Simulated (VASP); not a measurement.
# CdO (Fm-3m) in VASP: further runs

CdO is run at these levels: r2SCAN; tasks: single point.

Everything below comes from runs of VASP 6.6.1. Logs are shortened: lines on timing, memory, paths and dates and some standing lists are left out, and cuts for length are marked.

## (1) The cell of the first run

It takes space group Fm-3m (No. 225, cubic). Conventional cell: a = 4.761 Å, b = 4.761 Å, c = 4.761 Å, α = 90.00°, β = 90.00°, γ = 90.00°. Cd (site symmetry m-3m) has 6 O at 2.38 Å within 3.1 Å. Within 3.1 Å of O (site symmetry m-3m) lie 6 Cd at 2.38 Å.

## (2) Single point, r2SCAN

Contents of POSCAR:

```
CdO
1.0
    0.0000000000      2.3804180193      2.3804180193
    2.3804180193      0.0000000000      2.3804180193
    2.3804180193      2.3804180193      0.0000000000
Cd O
1 1
Direct
    0.0000000000      0.0000000000      0.0000000000
    0.5000000000      0.5000000000      0.5000000000
```

Contents of INCAR.step1:

```
ALGO     = Normal         # electronic algorithm
EDIFF    = 1E-5           # SCF threshold, eV
ENCUT    = 770            # plane-wave cutoff, eV
GGA      = PE             # functional
GGA_COMPAT= F            
ISMEAR   = 0              # smearing method
LASPH    = T              # aspherical terms in the spheres
LCHARG   = F              # write CHGCAR
LREAL    = F              # projectors in reciprocal space
LWAVE    = T              # write WAVECAR
NBANDS   = 20             # bands
NELM     = 120            # most SCF steps
PREC     = Accurate       # precision mode
SIGMA    = 0.01           # smearing width, eV
```

Contents of INCAR.step2:

```
ALGO     = Normal         # electronic algorithm
EDIFF    = 1E-6           # SCF threshold, eV
ENCUT    = 770            # plane-wave cutoff, eV
GGA_COMPAT= F            
ISIF     = 2              # what is computed and relaxed
ISMEAR   = 0              # smearing method
ISTART   = 1            
LASPH    = T              # aspherical terms in the spheres
LCHARG   = T              # write CHGCAR
LELF     = T              # ELF
LMIXTAU  = T            
LREAL    = F              # projectors in reciprocal space
LVHAR    = T            
LWAVE    = F              # write WAVECAR
METAGGA  = R2SCAN         # meta-GGA
NBANDS   = 20             # bands
NELM     = 120            # most SCF steps
PREC     = Accurate       # precision mode
SIGMA    = 0.01           # smearing width, eV
```

Contents of KPOINTS:

```
k-points
0
Gamma
  8 8 8
```

Potentials or basis: VASP PAW PBE potentials, release 64 (Cd_sv_GW, O).

Command:

```console
$ cat potpaw_PBE.64/Cd_sv_GW/POTCAR potpaw_PBE.64/O/POTCAR > POTCAR
$ cp INCAR.step1 INCAR
$ mpirun -np 1 vasp_std > vasp.out
$ cp INCAR.step2 INCAR
$ mpirun -np 1 vasp_std > vasp.out
```

OUTCAR:

```text
EDIFF = 1E-6
   ENCUT = 770
   ISIF = 2
   ISMEAR = 0
   ISTART = 1
   LASPH = T
   LREAL = F
   METAGGA = R2SCAN
   NELM = 120
   PREC = Accurate

 ion  position               nearest neighbor table
   1  0.000  0.000  0.000-
   2  0.500  0.500  0.500-

  LATTYP: Found a face centered cubic cell.
 ALAT       =     4.7608360386

  Lattice vectors:

 A1 = (   0.0000000000,   2.3804180193,   2.3804180193)
 A2 = (   2.3804180193,   0.0000000000,   2.3804180193)
 A3 = (   2.3804180193,   2.3804180193,   0.0000000000)

Analysis of symmetry for initial positions (statically):
=====================================================================
 Subroutine PRICEL returns:
 Original cell was already a primitive cell.

 Routine SETGRP: Setting up the symmetry group for a
 face centered cubic supercell.

 Subroutine GETGRP returns: Found 48 space group operations
 (whereof 48 operations were pure point group operations)
 out of a pool of 48 trial point group operations.

The static configuration has the point symmetry O_h .

Analysis of symmetry for dynamics (positions and initial velocities):
=====================================================================
 Subroutine PRICEL returns:
 Original cell was already a primitive cell.

 Routine SETGRP: Setting up the symmetry group for a
 face centered cubic supercell.

 Subroutine GETGRP returns: Found 48 space group operations
 (whereof 48 operations were pure point group operations)
 out of a pool of 48 trial point group operations.

The dynamic configuration has the point symmetry O_h .

 Subroutine INISYM returns: Found 48 space group operations
 (whereof 48 operations are pure point group operations),
 and found     1 'primitive' translations

----------------------------------------------------------------------------------------

                                     Primitive cell

  volume of cell :      26.9768

  direct lattice vectors                    reciprocal lattice vectors
     0.000000000  2.380418019  2.380418019    -0.210047141  0.210047141  0.210047141
     2.380418019  0.000000000  2.380418019     0.210047141 -0.210047141  0.210047141
     2.380418019  2.380418019  0.000000000     0.210047141  0.210047141 -0.210047141

  length of vectors
     3.366419447  3.366419447  3.366419447     0.363812321  0.363812321  0.363812321

  position of ions in fractional coordinates (direct lattice)
     0.000000000  0.000000000  0.000000000
     0.500000000  0.500000000  0.500000000

  ion indices of the primitive-cell ions
   primitive index   ion index
                 1           1
                 2           2

----------------------------------------------------------------------------------------

 KPOINTS: k-points

Automatic generation of k-mesh.
 Grid dimensions read from file:
 generate k-points for:    8    8    8

 Generating k-lattice:

  Cartesian coordinates                     Fractional coordinates (reciprocal lattice)
    -0.026255893  0.026255893  0.026255893     0.125000000  0.000000000  0.000000000
     0.026255893 -0.026255893  0.026255893     0.000000000  0.125000000  0.000000000
     0.026255893  0.026255893 -0.026255893     0.000000000  0.000000000  0.125000000

  Length of vectors
     0.045476540  0.045476540  0.045476540

  Shift w.r.t. Gamma in fractional coordinates (k-lattice)
     0.000000000  0.000000000  0.000000000

 Subroutine IBZKPT returns following result:
 ===========================================

 Found     29 irreducible k-points:

 Following reciprocal coordinates:
            Coordinates               Weight
  0.000000  0.000000  0.000000      1.000000
  0.125000  0.000000  0.000000      8.000000
  0.250000  0.000000  0.000000      8.000000
  0.375000  0.000000  0.000000      8.000000
  0.500000  0.000000  0.000000      4.000000
  0.125000  0.125000  0.000000      6.000000
[... 16 lines left out ...]
  0.500000  0.250000  0.125000     48.000000
 -0.375000  0.250000  0.125000     24.000000
 [... further k-points ...]
   k-points           NKPTS =     29   k-points in BZ     NKDIM =     29   number of bands    NBANDS=     20
   number of dos      NEDOS =    301   number of ions     NIONS =      2
   total plane-waves  NPLWV =  27000
   dimension x,y,z NGX =    30 NGY =   30 NGZ =   30
   dimension x,y,z NGXF=    60 NGYF=   60 NGZF=   60
   ions per type =               1   1
   NGX,Y,Z   is equivalent  to a cutoff of  14.82, 14.82, 14.82 a.u.
   NGXF,Y,Z  is equivalent  to a cutoff of  29.63, 29.63, 29.63 a.u.
 SYSTEM =  unknown system
   PREC   = accura    normal or accurate (medium, high low for compatibility)
   ISTART =      1    job   : 0-new  1-cont  2-samecut
   ICHARG =      0    charge: 1-file 2-atom 10-const
   ISPIN  =      1    spin polarized calculation?
   LNONCOLLINEAR =      F non collinear calculations
   LSORBIT =      F    spin-orbit coupling
   LASPH  =      T    aspherical Exc in radial PAW
   ENCUT  =  770.0 eV  56.59 Ry    7.52 a.u.   7.62  7.62  7.62*2*pi/ulx,y,z
   NELM   =    120;   NELMIN=  2; NELMDL=  0     # of ELM steps
   EDIFF  = 0.1E-05   stopping-criterion for ELM
   LREAL  =      F    real-space projection
   EDIFFG = 0.1E-04   stopping-criterion for IOM
   NSW    =      0    number of steps for IOM
   IBRION =     -1    ionic relax: 0-MD 1-quasi-New 2-CG
   NFREE  =      0    steps in history (QN), initial steepest desc. (CG)
   ISIF   =      2    stress and relaxation
   ISYM   =      2    0-nonsym 1-usesym 2-fastsym
   POTIM  = 0.5000    time-step for ionic-motion
   TEBEG  =    0.0;   TEEND  =   0.0 temperature during run
   PSTRESS=    0.0 pullay stress
   NELECT =      26.0000    total number of electrons
   NUPDOWN=      -1.0000    fix difference up-down
   EMIN   =  10.00;   EMAX   =-10.00  energy-range for DOS
   EFERMI =   0.00;   METHOD = LEGACY
   ISMEAR =     0;   SIGMA  =   0.01  broadening in eV -4-tet -1-fermi 0-gaus
   EFERMI_NEDOS =   21; number of points for ismear=-14 and -15
   IALGO  =     38    algorithm
   IMIX   =      4    mixing-type and parameters
     AMIX     =   0.40;   BMIX     =  1.00
     AMIX_MAG =   1.60;   BMIX_MAG =  1.00
  volume/ion in A,a.u.               =      13.49        91.02
  Fermi-wavevector in a.u.,A,eV,Ry     =   1.617097  3.055870 35.579269  2.615002
  Thomas-Fermi vector in A             =   2.711577
   LORBIT       =      0    0 simple, 1 ext, 2 COOP (PROOUT), +10 PAW based schemes
   METAGGA = R2SCAN    functional components
   LHFCALC =     F    Hartree Fock is set to
   AEXX    =    0.0000 exact exchange contribution
   IVDW    =     0    specifies the selected vdW correction
   LEPSILON=     F    determine dielectric tensor
   LRPA    =     F    only Hartree local field effects (RPA)
 non-spin polarized calculation
 Gauss-broadening in eV      SIGMA  =   0.01
  energy-cutoff  :      770.00
  volume of cell :       26.98
 maximum number of plane-waves:      1363
   NGX = 15   NGY = 15   NGZ = 15

 number of electron      25.9999995 magnetization

 Free energy of the ion-electron system (eV)
  ---------------------------------------------------
  ext. energy  EPLUGINS =         0.00000000
  ---------------------------------------------------
  free energy    TOTEN  =       -28.65902481 eV

  energy without entropy =      -28.65901416  energy(sigma->0) =      -28.65901948

 E-fermi :   4.1971     XC(G=0): -12.3189

 val. band max:        4.1808656031   @ k =   0.5000   0.0000   0.0000
 cond. band min:       4.2067470779   @ k =   0.0000   0.0000   0.0000
 fundamental gap:      0.0258814748
 Fermi energy:         4.1971089969

 k-point     1 :       0.0000    0.0000    0.0000
  band No.  band energies     occupation
      1     -98.9862      2.00000
      2     -59.1656      2.00000
      3     -59.1656      2.00000
      4     -59.1656      2.00000
      5     -13.8181      2.00000
      6      -2.6713      2.00000
[... 12 lines left out ...]
     19      22.9364      0.00000
     20      22.9364      0.00000

 k-point     2 :       0.1250    0.0000    0.0000
  band No.  band energies     occupation
      1     -98.9859      2.00000
      2     -59.1675      2.00000
      3     -59.1658      2.00000
      4     -59.1658      2.00000
      5     -13.7269      2.00000
      6      -2.7244      2.00000
[... 12 lines left out ...]
     19      23.2921      0.00000
     20      23.2921      0.00000

 k-point     3 :       0.2500    0.0000    0.0000
  band No.  band energies     occupation
      1     -98.9857      2.00000
      2     -59.1723      2.00000
      3     -59.1666      2.00000
      4     -59.1666      2.00000
      5     -13.4975      2.00000
      6      -2.9290      2.00000
[... 12 lines left out ...]
     19      24.1904      0.00000
     20      24.1904      0.00000

 k-point     4 :       0.3750    0.0000    0.0000
  band No.  band energies     occupation
      1     -98.9854      2.00000
      2     -59.1770      2.00000
      3     -59.1673      2.00000
      4     -59.1673      2.00000
      5     -13.2532      2.00000
      6      -3.2522      2.00000
[... 12 lines left out ...]
     19      25.5610      0.00000
     20      25.5610      0.00000

 k-point     5 :       0.5000    0.0000    0.0000
  band No.  band energies     occupation
      1     -98.9853      2.00000
      2     -59.1790      2.00000
      3     -59.1676      2.00000
      4     -59.1676      2.00000
      5     -13.1470      2.00000
      6      -3.4185      2.00000
[... 12 lines left out ...]
     19      25.3606      0.00000
     20      26.7954      0.00000
[... 353 lines left out ...]
      6      -3.0647      2.00000
[... 12 lines left out ...]
     19      27.6158      0.00000
     20      29.3781      0.00000

 k-point    22 :       0.3750    0.2500    0.1250
  band No.  band energies     occupation
      1     -98.9855      2.00000
      2     -59.1734      2.00000
      3     -59.1691      2.00000
      4     -59.1675      2.00000
      5     -13.3835      2.00000
      6      -3.0132      2.00000
[... 12 lines left out ...]
     19      25.9208      0.00000
     20      26.5558      0.00000

 k-point    23 :       0.5000    0.2500    0.1250
  band No.  band energies     occupation
      1     -98.9852      2.00000
      2     -59.1761      2.00000
      3     -59.1706      2.00000
      4     -59.1683      2.00000
      5     -13.2291      2.00000
      6      -3.0602      2.00000
[... 12 lines left out ...]
     19      25.2258      0.00000
     20      26.6705      0.00000

 k-point    24 :      -0.3750    0.2500    0.1250
  band No.  band energies     occupation
      1     -98.9852      2.00000
      2     -59.1772      2.00000
      3     -59.1711      2.00000
      4     -59.1688      2.00000
      5     -13.1640      2.00000
      6      -3.1324      2.00000
[... 12 lines left out ...]
     19      24.1306      0.00000
     20      27.2382      0.00000

 [... further k-points ...]

------------------------ aborting loop because EDIFF is reached ----------------------------------------

  FORCE on cell =-STRESS in cart. coord.  units (eV):
  Direction    XX          YY          ZZ          XY          YZ          ZX
  --------------------------------------------------------------------------------------
  -------------------------------------------------------------------------------------
  Total       -0.8628202     -0.8628202     -0.8628202     -0.0000000      0.0000000     -0.0000000
  in kB      -51.2437845    -51.2437845    -51.2437845     -0.0000000      0.0000000     -0.0000000
  external PRESSURE =     -51.2437845 kB  Pullay stress =       0.0000000 kB

 VOLUME and BASIS-vectors are now :
 -----------------------------------------------------------------------------
  energy-cutoff  :      770.00
  volume of cell :       26.98
      direct lattice vectors                 reciprocal lattice vectors
     0.000000000  2.380418019  2.380418019    -0.210047141  0.210047141  0.210047141
     2.380418019  0.000000000  2.380418019     0.210047141 -0.210047141  0.210047141
     2.380418019  2.380418019  0.000000000     0.210047141  0.210047141 -0.210047141

 POSITION                                       TOTAL-FORCE (eV/Angst)
 -----------------------------------------------------------------------------------
      0.00000      0.00000      0.00000         0.000000      0.000000     -0.000000
      2.38042      2.38042      2.38042        -0.000000     -0.000000      0.000000
 -----------------------------------------------------------------------------------
    total drift:                               -0.000000      0.000000      0.000000

  FREE ENERGIE OF THE ION-ELECTRON SYSTEM (eV)
  ---------------------------------------------------
  free  energy   TOTEN  =       -28.6590248110 eV

  energy  without entropy=      -28.6590141583  energy(sigma->0) =      -28.65901948
```

Run time: 4.5 min. Hardware: 1 thread of AMD EPYC, shared host; peak memory 0.17 GiB.

What came out:

- Free energy: -28.6590 eV
- Pressure: -5.1 GPa
- Band gap on the k mesh: 0.03 eV (least direct gap 1.25 eV)

Caveat: the cell stands under tension; semilocal functionals underestimate gaps, and a narrow one can read as zero; the PAW data sets were made with another functional, which shifts forces and pressure a little. A k mesh can miss the band edges.

## (3) Single point, r2SCAN

This run uses another cell than the first one, of 12.71 Å³/atom.

Contents of POSCAR:

```
CdO
1.0
    0.0000000000      2.3337310685      2.3337310685
    2.3337310685      0.0000000000      2.3337310685
    2.3337310685      2.3337310685      0.0000000000
Cd O
1 1
Direct
    0.0000000000      0.0000000000      0.0000000000
    0.5000000000      0.5000000000      0.5000000000
```

Contents of INCAR.step1:

```
PREC = Accurate
ENCUT = 770
ISMEAR = 0
SIGMA = 0.01
LREAL = False
LASPH = True
NELM = 120
NBANDS = 20
GGA = PE
ALGO = Normal
EDIFF = 1E-5
LWAVE = True
LCHARG = False
GGA_COMPAT = False
```

Contents of INCAR.step2:

```
PREC = Accurate
ENCUT = 770
EDIFF = 1E-6
ISMEAR = 0
SIGMA = 0.01
LREAL = False
LASPH = True
NELM = 120
ALGO = Normal
ISIF = 2
LWAVE = False
LCHARG = False
METAGGA = R2SCAN
LMIXTAU = True
NBANDS = 20
ISTART = 1
GGA_COMPAT = False
```

Contents of KPOINTS:

```
Automatic mesh
0
Gamma
  8 8 8
```

Potentials or basis: VASP PAW PBE potentials, release 64 (Cd_sv_GW, O).

Command:

```console
$ cat potpaw_PBE.64/Cd_sv_GW/POTCAR potpaw_PBE.64/O/POTCAR > POTCAR
$ cp INCAR.step1 INCAR
$ mpirun -np 1 vasp_std > vasp.out
$ cp INCAR.step2 INCAR
$ mpirun -np 1 vasp_std > vasp.out
```

Run time: 4 min. Hardware: 1 thread of AMD EPYC 7R43 (Zen 3), shared host; peak memory 0.17 GiB.

The run converged. Its results:

```
Free energy            : -28.6656 eV
Pressure               : 3.5 GPa
Band gap on the k mesh : 0.15 eV (least direct gap 1.61 eV)
```

Levels at points of the mesh, in eV from the valence-band top:
| k point | band 11 | band 12 | band 13 | band 14 | band 15 | band 16 |
| --- | --- | --- | --- | --- | --- | --- |
| (0.00, 0.00, 0.00) | -1.46 | -1.46 | -1.46 | 0.15 | 15.23 | 17.96 |
| (0.50, 0.00, 0.00) | -3.88 | 0.00 | 0.00 | 5.08 | 8.21 | 12.85 |
| (0.50, 0.50, 0.00) | -4.46 | -2.44 | -2.44 | 4.70 | 9.39 | 11.90 |

Caveat: the cell stands under pressure; semilocal functionals underestimate gaps, and a narrow one can read as zero; the PAW data sets were made with another functional, which shifts forces and pressure a little. A k mesh can miss the band edges.
